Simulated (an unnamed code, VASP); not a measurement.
# One calculation of SnH5, two programs

```xyz
6
Lattice="-2.0886 2.0886 4.0759 2.0886 -2.0886 4.0759 2.0886 2.0886 -4.0759" Properties=species:S:1:pos:R:3 pbc="T T T"
Sn    0.0000    0.0000    4.0759
H     0.6353    0.6353    0.0000
H     1.4533    1.4533    4.0759
H     1.4533   -1.4533    4.0759
H    -1.4533    1.4533    4.0759
H     0.0000    0.0000    0.0000
```

Alike in both runs: task relaxation of cell and atoms; functional PBE; k mesh 6 × 6 × 6; occupations gaussian, width 0.1 eV; no spin polarisation.

|  | VASP | unnamed code |
| --- | --- | --- |
| version | VASP 6.6.1 | unnamed code |
| potentials or method | VASP PAW PBE potentials, release 64 (Sn_d, H_h), cutoff 910 eV | scalar-relativistic, plane waves, PAW |
| valence electrons in the cell | 19 | 19 |

```tsv
	VASP	unnamed code	unnamed code less VASP
gap on the k mesh at the Fermi level, each at its own relaxed structure (eV)	none	none	-
relaxed volume (Å³/atom)	8.80	8.91	+0.100
relaxed cell length with the largest relative difference (Å)	4.106	4.122	+0.0155
```

A gap of «none» marks a metal or a gap that the smearing closes.

Noted on VASP's run: the volume moved by over 15 %.

Time and hardware:

|  | VASP | unnamed code |
| --- | --- | --- |
| wall time | not given | 28 s |
| run on | 1 core | 1 thread |
| processor | Intel Xeon Platinum 8488C (Sapphire Rapids) | Arm Neoverse V2 |
| launch command | `mpirun -np 1 vasp_std > vasp.out` | `dft run input.yaml --threads 1 --pin off --max-ram 2560MiB --backend cpu --events-out ev --progress --plain --runs-dir out` |

Each run was timed once on a shared host, so it is rough. The unnamed code's time covers its whole relaxation, of 14 steps. The unnamed code was a development build.
